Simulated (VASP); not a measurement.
Wanted: the native input for a VASP 6.6.1 run.

```
Task                               : single point
Functional                         : HF
Potentials or basis                : VASP PAW PBE potentials, release 64 (Mg, O)
Cutoff                             : 640 eV
k mesh                             : 9 × 9 × 4
Occupations                        : gaussian, width 0.01 eV
Spin                               : no spin polarisation
Dipole correction                  : no
Grid for exact exchange (PRECFOCK) : Normal
Second try                         : timeout
Further INCAR settings             : ALGO = Normal; EDIFF = 1e-06; NBANDS = 16
Share of exact exchange            : 1
```

The system is MgO.

```xyz
4
Lattice="2.9231 0.0000 0.0000 -1.4615 2.5314 0.0000 0.0000 0.0000 5.0921" Properties=species:S:1:pos:R:3 pbc="T T T"
Mg    0.0000    0.0000    0.0000
Mg    0.0000    0.0000    2.5461
O     0.0000    1.6876    1.2730
O     1.4615    0.8438    3.8191
```

These files were run (other wordings do the same):

POSCAR

```
MgO
1.0
    2.9230552965      0.0000000000      0.0000000000
   -1.4615276483      2.5314401435      0.0000000000
    0.0000000000      0.0000000000      5.0921016501
Mg O
2 2
Direct
    0.0000000000      0.0000000000      0.0000000000
    0.0000000000      0.0000000000      0.5000000000
    0.3333333333      0.6666666667      0.2500000000
    0.6666666667      0.3333333333      0.7500000000
```

INCAR.step1

```
PREC     = Accurate       # precision mode
ENCUT    = 640            # plane-wave cutoff, eV
EDIFF    = 1E-5           # SCF threshold, eV
ISMEAR   = 0              # smearing method
SIGMA    = 0.01           # smearing width, eV
LREAL    = False          # projectors in reciprocal space
LASPH    = True           # aspherical terms in the spheres
NELM     = 120            # most SCF steps
ALGO     = Normal         # electronic algorithm
ISIF     = 2              # what is computed and relaxed
LWAVE    = True           # write WAVECAR
LCHARG   = False          # write CHGCAR
GGA      = PE             # functional
NBANDS   = 16             # bands
GGA_COMPAT= False        
KPAR     = 8
```

INCAR.step2

```
PREC     = Accurate       # precision mode
ENCUT    = 640            # plane-wave cutoff, eV
EDIFF    = 1E-6           # SCF threshold, eV
ISMEAR   = 0              # smearing method
SIGMA    = 0.01           # smearing width, eV
LREAL    = False          # projectors in reciprocal space
LASPH    = True           # aspherical terms in the spheres
NELM     = 120            # most SCF steps
ALGO     = Normal         # electronic algorithm
ISIF     = 2              # what is computed and relaxed
LWAVE    = False          # write WAVECAR
LCHARG   = False          # write CHGCAR
GGA      = PE             # functional
LHFCALC  = True           # exact exchange
AEXX     = 1.0            # exact-exchange fraction
ALDAC    = 0.0          
AGGAC    = 0.0          
PRECFOCK = Normal       
ISTART   = 1            
NBANDS   = 16             # bands
GGA_COMPAT= False        
KPAR     = 8
```

KPOINTS

```
Automatic mesh
0
Gamma
  9 9 4
```

Potentials or basis: VASP PAW PBE potentials, release 64 (Mg, O).

Launch:

```sh
$ cat potpaw_PBE.64/Mg/POTCAR potpaw_PBE.64/O/POTCAR > POTCAR
$ cp INCAR.step1 INCAR
$ mpirun -np 8 vasp_std > vasp.out
$ cp INCAR.step2 INCAR
$ mpirun -np 8 vasp_std > vasp.out
```

Results of the run:

```json
{
  "Pressure": "-2.6 GPa",
  "Band gap on the k mesh": "15.16 eV"
}
```

Caveat: the PAW data sets were made with another functional, which shifts forces and pressure a little.

It took 43 min on 8 MPI ranks on Intel(R) Xeon(R) Platinum 8259CL CPU @ 2.50GHz (Skylake/Cascade Lake), with other jobs on the host, peak memory 0.23 GiB a rank.
